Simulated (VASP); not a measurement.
Input of a VASP 6.6.1 run:

File INCAR:

```
PREC = Accurate
ENCUT = 500
EDIFF = 1E-6
ISMEAR = 0
SIGMA = 0.1
LREAL = F
LASPH = T
NELM = 120
ALGO = Normal
ISIF = 2
LWAVE = F
LCHARG = F
GGA = CA
NBANDS = 15
GGA_COMPAT = F
```

KPOINTS

```
Automatic mesh
0
Gamma
  4 4 4
```

Contents of POSCAR:

```
CsCl
1.0
    0.0000000000      3.5100000000      3.5100000000
    3.5100000000      0.0000000000      3.5100000000
    3.5100000000      3.5100000000      0.0000000000
Cs Cl
1 1
Direct
    0.0000000000      0.0000000000      0.0000000000
    0.5000000000      0.5000000000      0.5000000000
```

Potentials or basis: VASP PAW LDA potentials, release 64 (Cs_sv, Cl).

Launch:

```sh
$ cat potpaw_LDA.64/Cs_sv/POTCAR potpaw_LDA.64/Cl/POTCAR > POTCAR
$ mpirun -np 1 vasp_std > vasp.out
```

**Question.** Predict the band gap on the k mesh.

**Answer.** 4.48 eV, indirect (least direct gap 4.49 eV).

**Question.** Predict the pressure.

**Answer.** -1.7 GPa.

Caveat: spin-orbit coupling is left out, which moves the levels of the heavy elements. A k mesh can miss the band edges.

Timing: the LDA single point behind this (2 atoms in its input) took 26 s (wall time) on one MPI rank of AMD EPYC 7R43 (Zen 3). The host was shared with other jobs.
